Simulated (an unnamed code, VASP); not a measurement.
# One calculation of Ag4O, two programs

```xyz
5
Lattice="2.8669 0.0000 0.0000 0.0000 2.8669 0.0000 0.0000 0.0000 25.0816" Properties=species:S:1:pos:R:3 pbc="T T T"
Ag    1.4335    1.4335    8.5000
Ag    0.0000    0.0000   10.5272
Ag    1.4335    1.4335   12.5613
Ag    0.0000    0.0000   14.5454
O     0.9556    0.9556   16.1681
```

Alike in both runs: task single point; functional PBEsol; k mesh 10 × 10 × 1; occupations gaussian, width 0.1 eV; no spin polarisation.

|  | VASP | unnamed code |
| --- | --- | --- |
| version | VASP 6.6.1 | unnamed code |
| potentials or method | VASP PAW PBE potentials, release 64 (Ag, O) | scalar-relativistic, plane waves, PAW |
| plane-wave cutoff (eV) | 520 | 420 |
| valence electrons in the cell | 50 | 82 |

|  | VASP | unnamed code | unnamed code less VASP |
| --- | --- | --- | --- |
| gap on the k mesh at the Fermi level (eV) | none | none | - |
| rms of the force components (eV/Å) | 0.518 | 0.527 | +0.0096 |

VASP's potentials were made for PBE, not for PBEsol. Atom by atom the forces differ by 0.012 eV/Å (rms over components). A gap of «none» marks a metal or a gap that the smearing closes. VASP's potentials hold 50 valence electrons a cell and the unnamed code's 82, so a difference there can come from the potentials and not from the codes. The unnamed code's warnings: xc potential rough in thin density.

How long it took:

|  | VASP | unnamed code |
| --- | --- | --- |
| wall time | not given | 8.5 s |
| run on | 1 core | 2 threads |
| processor | virtual AMD Turin | Intel Xeon 6975P-C (Granite Rapids) |
| launch command | `mpirun -np 1 vasp_std > vasp.out` | `dft run input.yaml --threads 2 --pin off --max-ram 5120MiB --backend cpu --events-out ev --progress --plain --runs-dir out` |

Each time is that of a single run on a host shared with other jobs, which can slow it. A run may also have computed things that aren't shown. The unnamed code was a development build. These times show the scale of the cost.
